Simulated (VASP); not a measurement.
# Ga2SiS (P-4m2) in VASP: further runs

The runs below take Ga2SiS through relaxation of cell and atoms, single point, with PBE.

All numbers are computed with VASP 6.6.1; they aren't measurements. Logs are shortened: lines on timing, memory, paths and dates and some standing lists are left out, and cuts for length are marked.

**1. The cell of the first run**

Symmetry: P-4m2, No. 115, tetragonal system. Conventional cell: a = 3.710 Å, b = 3.710 Å, c = 5.250 Å, α = 90.00°, β = 90.00°, γ = 90.00°. Ga (site symmetry 2mm) has 2 Si at 2.24 Å and 2 S at 2.30 Å within 3.0 Å. Within 3.0 Å of Si (site symmetry -4m2) lie 4 Ga at 2.24 Å. S (site symmetry -4m2) has 4 Ga at 2.30 Å within 3.0 Å.

**2. Relaxation of cell and atoms, PBE**

The input, INCAR:

```
SYSTEM = Ga2SiS
ALGO = Normal
EDIFF = 1E-7
EDIFFG = -0.08
ENCUT = 500
GGA = PE
GGA_COMPAT = .False.
IBRION = 2
ISIF = 3
ISMEAR = 0
LASPH = .True.
LCHARG = .False.
LREAL = .False.
LWAVE = .False.
NELM = 120
NELMIN = 4
NSW = 36
PREC = Accurate
SIGMA = 0.15
```

The input, KPOINTS:

```
k-points
0
Gamma
  4 4 3
  0 0 0
```

The input, POSCAR:

```
Ga2SiS
1.0
    3.7100000000      0.0000000000      0.0000000000
    0.0000000000      3.7100000000      0.0000000000
    0.0000000000      0.0000000000      5.2500000000
Ga Si S
2 1 1
Direct
    0.5000000000      0.0000000000      0.7600000000
    0.0000000000      0.5000000000      0.2400000000
    0.0000000000      0.0000000000      0.0000000000
    0.5000000000      0.5000000000      0.5000000000
```

Potentials or basis: VASP PAW PBE potentials, release 64 (Ga_d, Si, S).

Run with:

```bash
$ cat potpaw_PBE.64/Ga_d/POTCAR potpaw_PBE.64/Si/POTCAR potpaw_PBE.64/S/POTCAR > POTCAR
$ mpirun -np 1 vasp_std > vasp.out
```

OUTCAR:

```text
SYSTEM = Ga2SiS
   EDIFF = 1E-7
   EDIFFG = -0.08
   ENCUT = 500
   GGA = PE
   IBRION = 2
   ISIF = 3
   ISMEAR = 0
   LASPH = .True.
   LREAL = .False.
   NELM = 120
   NELMIN = 4
   NSW = 36
   PREC = Accurate

 ion  position               nearest neighbor table
   1  0.500  0.000  0.760-   3 2.24   3 2.24   4 2.30   4 2.30
   2  0.000  0.500  0.240-   3 2.24   3 2.24   4 2.30   4 2.30
   3  0.000  0.000  0.000-   1 2.24   2 2.24   2 2.24   1 2.24
   4  0.500  0.500  0.500-   1 2.30   2 2.30   1 2.30   2 2.30

  LATTYP: Found a simple tetragonal cell.
 ALAT       =     3.7100000000
 C/A-ratio  =     1.4150943396

  Lattice vectors:

 A1 = (   3.7100000000,   0.0000000000,   0.0000000000)
 A2 = (   0.0000000000,   3.7100000000,   0.0000000000)
 A3 = (   0.0000000000,   0.0000000000,   5.2500000000)

Analysis of symmetry for initial positions (statically):
=====================================================================
 Subroutine PRICEL returns:
 Original cell was already a primitive cell.

 Routine SETGRP: Setting up the symmetry group for a
 simple tetragonal supercell.

 Subroutine GETGRP returns: Found  8 space group operations
 (whereof  8 operations were pure point group operations)
 out of a pool of 16 trial point group operations.

The static configuration has the point symmetry D_2d.

Analysis of symmetry for dynamics (positions and initial velocities):
=====================================================================
 Subroutine PRICEL returns:
 Original cell was already a primitive cell.

 Routine SETGRP: Setting up the symmetry group for a
 simple tetragonal supercell.

 Subroutine GETGRP returns: Found  8 space group operations
 (whereof  8 operations were pure point group operations)
 out of a pool of 16 trial point group operations.

The dynamic configuration has the point symmetry D_2d.

 Subroutine INISYM returns: Found  8 space group operations
 (whereof  8 operations are pure point group operations),
 and found     1 'primitive' translations

----------------------------------------------------------------------------------------

                                     Primitive cell

  volume of cell :      72.2615

  direct lattice vectors                    reciprocal lattice vectors
     3.710000000  0.000000000  0.000000000     0.269541779  0.000000000  0.000000000
     0.000000000  3.710000000  0.000000000     0.000000000  0.269541779  0.000000000
     0.000000000  0.000000000  5.250000000     0.000000000  0.000000000  0.190476190

  length of vectors
     3.710000000  3.710000000  5.250000000     0.269541779  0.269541779  0.190476190

  position of ions in fractional coordinates (direct lattice)
     0.500000000  0.000000000  0.760000000
     0.000000000  0.500000000  0.240000000
     0.000000000  0.000000000  0.000000000
     0.500000000  0.500000000  0.500000000

  ion indices of the primitive-cell ions
   primitive index   ion index
                 1           1
                 2           2
                 3           3
                 4           4

----------------------------------------------------------------------------------------

 KPOINTS: k-points

Automatic generation of k-mesh.
 Grid dimensions read from file:
 generate k-points for:    4    4    3

 Generating k-lattice:

  Cartesian coordinates                     Fractional coordinates (reciprocal lattice)
     0.067385445  0.000000000  0.000000000     0.250000000  0.000000000  0.000000000
     0.000000000  0.067385445  0.000000000     0.000000000  0.250000000  0.000000000
     0.000000000  0.000000000  0.063492063     0.000000000  0.000000000  0.333333333

  Length of vectors
     0.067385445  0.067385445  0.063492063

  Shift w.r.t. Gamma in fractional coordinates (k-lattice)
     0.000000000  0.000000000  0.000000000

 Subroutine IBZKPT returns following result:
 ===========================================

 Found     12 irreducible k-points:

 Following reciprocal coordinates:
            Coordinates               Weight
  0.000000  0.000000  0.000000      1.000000
  0.250000  0.000000  0.000000      4.000000
  0.500000  0.000000  0.000000      2.000000
  0.250000  0.250000  0.000000      4.000000
  0.500000  0.250000  0.000000      4.000000
  0.500000  0.500000  0.000000      1.000000
  0.000000  0.000000  0.333333      2.000000
  0.250000  0.000000  0.333333      8.000000
  0.500000  0.000000  0.333333      4.000000
  0.250000  0.250000  0.333333      8.000000
  0.500000  0.250000  0.333333      8.000000
  0.500000  0.500000  0.333333      2.000000
   k-points           NKPTS =     12   k-points in BZ     NKDIM =     12   number of bands    NBANDS=     22
   number of dos      NEDOS =    301   number of ions     NIONS =      4
   total plane-waves  NPLWV =  31360
   dimension x,y,z NGX =    28 NGY =   28 NGZ =   40
   dimension x,y,z NGXF=    56 NGYF=   56 NGZF=   80
   ions per type =               2   1   1
   NGX,Y,Z   is equivalent  to a cutoff of  12.55, 12.55, 12.67 a.u.
   NGXF,Y,Z  is equivalent  to a cutoff of  25.09, 25.09, 25.33 a.u.
 SYSTEM =  Ga2SiS
   PREC   = accura    normal or accurate (medium, high low for compatibility)
   ISTART =      0    job   : 0-new  1-cont  2-samecut
   ICHARG =      2    charge: 1-file 2-atom 10-const
   ISPIN  =      1    spin polarized calculation?
   LNONCOLLINEAR =      F non collinear calculations
   LSORBIT =      F    spin-orbit coupling
   LASPH  =      T    aspherical Exc in radial PAW
   ENCUT  =  500.0 eV  36.75 Ry    6.06 a.u.   6.76  6.76  9.57*2*pi/ulx,y,z
   NELM   =    120;   NELMIN=  4; NELMDL= -5     # of ELM steps
   EDIFF  = 0.1E-06   stopping-criterion for ELM
   LREAL  =      F    real-space projection
   EDIFFG = -.8E-01   stopping-criterion for IOM
   NSW    =     36    number of steps for IOM
   IBRION =      2    ionic relax: 0-MD 1-quasi-New 2-CG
   NFREE  =      1    steps in history (QN), initial steepest desc. (CG)
   ISIF   =      3    stress and relaxation
   ISYM   =      2    0-nonsym 1-usesym 2-fastsym
   POTIM  = 0.5000    time-step for ionic-motion
   TEBEG  =    0.0;   TEEND  =   0.0 temperature during run
   PSTRESS=    0.0 pullay stress
   NELECT =      36.0000    total number of electrons
   NUPDOWN=      -1.0000    fix difference up-down
   EMIN   =  10.00;   EMAX   =-10.00  energy-range for DOS
   EFERMI =   0.00;   METHOD = LEGACY
   ISMEAR =     0;   SIGMA  =   0.15  broadening in eV -4-tet -1-fermi 0-gaus
   EFERMI_NEDOS =   21; number of points for ismear=-14 and -15
   IALGO  =     38    algorithm
   IMIX   =      4    mixing-type and parameters
     AMIX     =   0.40;   BMIX     =  1.00
     AMIX_MAG =   1.60;   BMIX_MAG =  1.00
  volume/ion in A,a.u.               =      18.07       121.91
  Fermi-wavevector in a.u.,A,eV,Ry     =   1.297797  2.452480 22.915966  1.684276
  Thomas-Fermi vector in A             =   2.429166
   LORBIT       =      0    0 simple, 1 ext, 2 COOP (PROOUT), +10 PAW based schemes
   GGA     = PE    functional components
   LHFCALC =     F    Hartree Fock is set to
   AEXX    =    0.0000 exact exchange contribution
   IVDW    =     0    specifies the selected vdW correction
   LEPSILON=     F    determine dielectric tensor
   LRPA    =     F    only Hartree local field effects (RPA)
 conjugate gradient relaxation of ions
 non-spin polarized calculation
 Gauss-broadening in eV      SIGMA  =   0.15
  energy-cutoff  :      500.00
  volume of cell :       72.26
 maximum number of plane-waves:      1875
 NGX is ok and might be reduce to    28
   NGX = 13   NGY = 13   NGZ = 19

--------------------------------------- Ionic step        1  -------------------------------------------

 number of electron      35.9999990 magnetization

 Free energy of the ion-electron system (eV)
  ---------------------------------------------------
  ext. energy  EPLUGINS =         0.00000000
  ---------------------------------------------------
  free energy    TOTEN  =       -15.24456752 eV

  energy without entropy =      -15.23365996  energy(sigma->0) =      -15.23911374

 E-fermi :   6.5751     XC(G=0): -10.3403

 val. band max:        6.5633926678   @ k =   0.5000   0.5000   0.0000
 cond. band min:       7.1467474907   @ k =   0.0000   0.0000   0.3333
 fundamental gap:      0.5833548229
 Fermi energy:         6.5751085216

 k-point     1 :       0.0000    0.0000    0.0000
  band No.  band energies     occupation
      1      -9.6214      2.00000
      2      -8.9193      2.00000
      3      -8.9193      2.00000
      4      -8.9035      2.00000
      5      -8.7937      2.00000
      6      -8.7865      2.00000
[... 14 lines left out ...]
     21       9.7632      0.00000
     22       9.7720      0.00000

 k-point     2 :       0.2500    0.0000    0.0000
  band No.  band energies     occupation
      1      -9.5856      2.00000
      2      -8.9158      2.00000
      3      -8.9094      2.00000
      4      -8.8822      2.00000
      5      -8.8072      2.00000
      6      -8.7949      2.00000
[... 505 lines left out ...]
 VOLUME and BASIS-vectors are now :
 -----------------------------------------------------------------------------
  energy-cutoff  :      500.00
  volume of cell :       90.02
      direct lattice vectors                 reciprocal lattice vectors
     4.083023586  0.000000000 -0.000000000     0.244916538  0.000000000  0.000000000
     0.000000000  4.083023586  0.000000000     0.000000000  0.244916538  0.000000000
     0.000000000  0.000000000  5.399780970     0.000000000  0.000000000  0.185192697

 POSITION                                       TOTAL-FORCE (eV/Angst)
 -----------------------------------------------------------------------------------
      2.04151      0.00000      4.16688         0.000000      0.000000     -0.074537
      0.00000      2.04151      1.23290        -0.000000      0.000000      0.074537
      0.00000      0.00000     -0.00000        -0.000000      0.000000     -0.000000
      2.04151      2.04151      2.69989        -0.000000     -0.000000     -0.000000
 -----------------------------------------------------------------------------------
    total drift:                                0.000000     -0.000000      0.000000

  FREE ENERGIE OF THE ION-ELECTRON SYSTEM (eV)
  ---------------------------------------------------
  free  energy   TOTEN  =       -16.2270690447 eV

  energy  without entropy=      -16.2265737511  energy(sigma->0) =      -16.22682140

--------------------------------------- Ionic step        8  -------------------------------------------

 number of electron      36.0000037 magnetization

 Free energy of the ion-electron system (eV)
  ---------------------------------------------------
  ext. energy  EPLUGINS =         0.00000000
  ---------------------------------------------------
  free energy    TOTEN  =       -16.22874823 eV

  energy without entropy =      -16.22824777  energy(sigma->0) =      -16.22849800

 E-fermi :   4.2108     XC(G=0):  -9.3576

 val. band max:        3.9666525346   @ k =   0.0000   0.0000   0.0000
 cond. band min:       4.4237208483   @ k =   0.0000   0.0000   0.0000
 fundamental gap:      0.4570683136
 Fermi energy:         4.2107569649

 k-point     1 :       0.0000    0.0000    0.0000
  band No.  band energies     occupation
      1     -10.8246      2.00000
      2     -10.7242      2.00000
      3     -10.7242      2.00000
      4     -10.7114      2.00000
      5     -10.6364      2.00000
      6     -10.6317      2.00000
[... 14 lines left out ...]
     21       6.3012      0.00000
     22       7.5685      0.00000

 k-point     2 :       0.2500    0.0000    0.0000
  band No.  band energies     occupation
      1     -10.8550      2.00000
      2     -10.7203      2.00000
      3     -10.7175      2.00000
      4     -10.7024      2.00000
      5     -10.6496      2.00000
      6     -10.6364      2.00000
[... 277 lines left out ...]
 VOLUME and BASIS-vectors are now :
 -----------------------------------------------------------------------------
  energy-cutoff  :      500.00
  volume of cell :       89.25
      direct lattice vectors                 reciprocal lattice vectors
     4.078143731  0.000000000 -0.000000000     0.245209602  0.000000000  0.000000000
     0.000000000  4.078143731  0.000000000     0.000000000  0.245209602  0.000000000
    -0.000000000  0.000000000  5.366245767     0.000000000  0.000000000  0.186350019

 POSITION                                       TOTAL-FORCE (eV/Angst)
 -----------------------------------------------------------------------------------
      2.03907      0.00000      4.13721         0.000000     -0.000000     -0.047197
     -0.00000      2.03907      1.22904        -0.000000     -0.000000      0.047197
      4.07814      0.00000      5.36625        -0.000000     -0.000000      0.000000
      2.03907      2.03907      2.68312        -0.000000      0.000000      0.000000
 -----------------------------------------------------------------------------------
    total drift:                                0.000000      0.000000      0.000000

  FREE ENERGIE OF THE ION-ELECTRON SYSTEM (eV)
  ---------------------------------------------------
  free  energy   TOTEN  =       -16.2287482255 eV

  energy  without entropy=      -16.2282477728  energy(sigma->0) =      -16.22849800

 reached required accuracy - stopping structural energy minimisation
```

Wall time 3.7 min (1 thread of Intel Xeon 8259CL, shared host); peak memory 0.19 GiB.

What came out:

| Property | Result |
| --- | --- |
| Free energy | -16.2287 eV |
| Relaxed volume | 22.31 Å³/atom |
| Relaxed cell | a = 4.078 Å, b = 4.078 Å, c = 5.366 Å, α = 90.00°, β = 90.00°, γ = 90.00° |
| Space group after relaxing (to 0.1 Å) | P-4m2 (No. 115) |
| Energy gained by relaxing | 246.0 meV/atom |
| Ionic steps | 8 |
| Pressure after relaxing | 0.1 GPa |
| Largest force after relaxing | 0.047 eV/Å |
| Band gap on the k mesh | 0.46 eV |

Forces in eV/Å, atoms in the order of the input:
```
Ga   0.000  0.000 -0.047
Ga   0.000  0.000  0.047
Si   0.000  0.000  0.000
S    0.000  0.000  0.000
```

Step by step:
```
step  energy change (eV)  largest force (eV/Å)  pressure (GPa)  volume (Å³)
   1              0.0000                0.1134           20.36        72.26
   2             -0.7724                0.5479           -4.86        99.00
   3             -0.9252                0.4858           -0.09        89.47
   4             -0.9251                0.4888           -0.32        89.84
   5             -0.9590                0.2974           -0.37        89.92
   6             -0.9824                0.0998           -0.33        90.02
   7             -0.9825                0.0745           -0.34        90.02
   8             -0.9842                0.0472            0.15        89.25
```

Final structure:
```xyz
4
Lattice="4.0781 0.0000 0.0000 0.0000 4.0781 0.0000 0.0000 0.0000 5.3662" Properties=species:S:1:pos:R:3 pbc="T T T"
Ga    2.0391    0.0000    4.1372
Ga    0.0000    2.0391    1.2290
Si    4.0781    0.0000    5.3662
S     2.0391    2.0391    2.6831
```

Caveat: the k points lie up to 0.39 Å⁻¹ apart in the final cell; the volume moved by over 15 % at a fixed basis, so the end points are rough; semilocal functionals underestimate gaps, and a narrow one can read as zero; the relaxation stopped at a loose force limit of 0.08 eV/Å, so its end isn't a converged minimum. A k mesh can miss the band edges.

**3. Single point, PBE**

This run uses another cell than the first one, of 22.23 Å³/atom.

The input, INCAR:

```
SYSTEM = Ga2SiS
PREC = Accurate
ENCUT = 500
EDIFF = 1E-6
ISMEAR = 0
SIGMA = 0.1
LREAL = .FALSE.
LASPH = .TRUE.
NELM = 120
ALGO = Normal
ISIF = 2
LWAVE = .FALSE.
LCHARG = .TRUE.
GGA = PE
LELF = .TRUE.
LVHAR = .TRUE.
NBANDS = 26
GGA_COMPAT = .FALSE.
```

The input, KPOINTS:

```
Automatic mesh
0
G
  4 4 4
  0 0 0
```

The input, POSCAR:

```
Ga2SiS
1.0
    4.0800130082      0.0000000000      0.0000000000
    0.0000000000      4.0800130082      0.0000000000
    0.0000000000      0.0000000000      5.3418214617
Ga Si S
2 1 1
Direct
    0.5000000000      0.0000000000      0.7696945964
    0.0000000000      0.5000000000      0.2303054036
    0.0000000000      0.0000000000      0.0000000000
    0.5000000000      0.5000000000      0.5000000000
```

Potentials or basis: VASP PAW PBE potentials, release 64 (Ga_d, Si, S).

Run with:

```bash
$ cat potpaw_PBE.64/Ga_d/POTCAR potpaw_PBE.64/Si/POTCAR potpaw_PBE.64/S/POTCAR > POTCAR
$ mpirun -np 1 vasp_std > vasp.out
```

Wall time 54 s (1 thread of Intel Xeon (Emerald Rapids), shared host); peak memory 0.2 GiB.

Results (log left out):

| Property | Result |
| --- | --- |
| Free energy | -16.2342 eV |
| Pressure | 0.4 GPa |
| Largest force | 0.027 eV/Å |
| Band gap on the k mesh | 0.36 eV (least direct gap 0.43 eV) |

Forces in eV/Å, atoms in the order of the input:
```
Ga   0.000  0.000  0.027
Ga   0.000  0.000 -0.027
Si   0.000  0.000  0.000
S    0.000  0.000  0.000
```

Stress tensor (GPa, compression positive):
```
0.49 0.00 0.00
0.00 0.49 0.00
0.00 0.00 0.36
```

Levels at points of the mesh, in eV from the valence-band top:
```
           k point  band 16  band 17  band 18  band 19  band 20  band 21
(0.00, 0.00, 0.00)    -0.78     0.00     0.00     0.43     1.91     2.33
(0.50, 0.00, 0.00)    -3.01    -2.52    -0.34     1.83     3.16     4.69
(0.50, 0.50, 0.00)    -2.61    -2.61    -1.21     0.82     1.86     1.86
(0.00, 0.00, 0.50)    -3.21    -0.87    -0.87     1.31     1.63     3.65
(0.50, 0.00, 0.50)    -1.87    -0.61    -0.20     0.36     2.40     3.76
(0.50, 0.50, 0.50)    -3.51    -3.51    -2.23     3.37     4.13     4.13
```

Caveat: semilocal functionals underestimate gaps, and a narrow one can read as zero.

**4. Single point, PBE**

This run uses another cell than the first one, of 22.24 Å³/atom.

The input, INCAR:

```
PREC = Accurate ; ENCUT = 500
EDIFF = 1E-6 ; ISMEAR = 0
SIGMA = 0.15 ; LREAL = F
LASPH = T ; NELM = 120
ALGO = Normal ; ISIF = 2
LWAVE = F ; LCHARG = F
GGA = PE ; NBANDS = 26
GGA_COMPAT = F
```

The input, KPOINTS:

```
Automatic mesh
0
Gamma
  4 4 3
```

The input, POSCAR:

```
Ga2SiS
1.0
    4.0816520872      0.0000000000      0.0000000000
    0.0000000000      4.0816520872      0.0000000000
    0.0000000000      0.0000000000      5.3391565533
Ga Si S
2 1 1
Direct
    0.0000000000      0.5000000000      0.2308671736
    0.5000000000      0.0000000000      0.7691328264
    0.0000000000      0.0000000000      0.0000000000
    0.5000000000      0.5000000000      0.5000000000
```

Run with:

```bash
$ cat potpaw_PBE.64/Ga_d/POTCAR potpaw_PBE.64/Si/POTCAR potpaw_PBE.64/S/POTCAR > POTCAR
$ mpirun -np 1 vasp_std > vasp.out
```

It took 25 s on 1 thread of Intel Xeon 8481C, shared host; peak memory 0.19 GiB.

The run converged. Its results:

```
Free energy            : -16.2379 eV
Pressure               : 0.4 GPa
Largest force          : 0.057 eV/Å
Band gap on the k mesh : 0.41 eV
```

Forces in eV/Å, atoms in the order of the input:
```
Ga   0.000  0.000 -0.057
Ga   0.000  0.000  0.057
Si   0.000  0.000  0.000
S    0.000  0.000  0.000
```

Stress tensor (GPa, compression positive):
```
0.41 0.00 0.00
0.00 0.41 0.00
0.00 0.00 0.29
```

Levels at points of the mesh, in eV from the valence-band top:
```tsv
k point	band 16	band 17	band 18	band 19	band 20	band 21
(0.00, 0.00, 0.00)	-0.79	0.00	0.00	0.41	1.90	2.33
(0.50, 0.00, 0.00)	-3.03	-2.53	-0.34	1.81	3.16	4.68
(0.50, 0.50, 0.00)	-2.61	-2.61	-1.21	0.83	1.86	1.86
```

Caveat: semilocal functionals underestimate gaps, and a narrow one can read as zero.

**5. Overview**

```tsv
task	cell	k mesh	smearing	gap on the mesh (eV)	pressure (GPa)	largest force (eV/Å)
relaxation of cell and atoms	relaxed from a = 3.710, b = 3.710, c = 5.250 Å, 4 atoms, atomic positions A	4 × 4 × 3	gaussian 0.15 eV	0.46	0.1	0.05
single point	a = 4.080, b = 4.080, c = 5.342 Å, 4 atoms, atomic positions B	4 × 4 × 4	gaussian 0.1 eV	0.36	0.4	0.03
single point	a = 4.082, b = 4.082, c = 5.339 Å, 4 atoms, atomic positions C	4 × 4 × 3	gaussian 0.15 eV	0.41	0.4	0.06
```

Alike in all rows: level PBE; potentials or basis VASP PAW PBE potentials, release 64 (Ga_d, Si, S); no spin polarisation; cutoff (eV) 500.

Caveats: some runs use coarse meshes; semilocal functionals underestimate gaps, and a narrow one can read as zero; the volume moved by over 15 % at a fixed basis, so the end points are rough (at least some runs); the relaxation stopped at a loose force limit of 0.08 eV/Å, so its end isn't a converged minimum (at least some runs).

Total energies depend on the potentials used, so only differences within one code and one set of settings carry meaning.
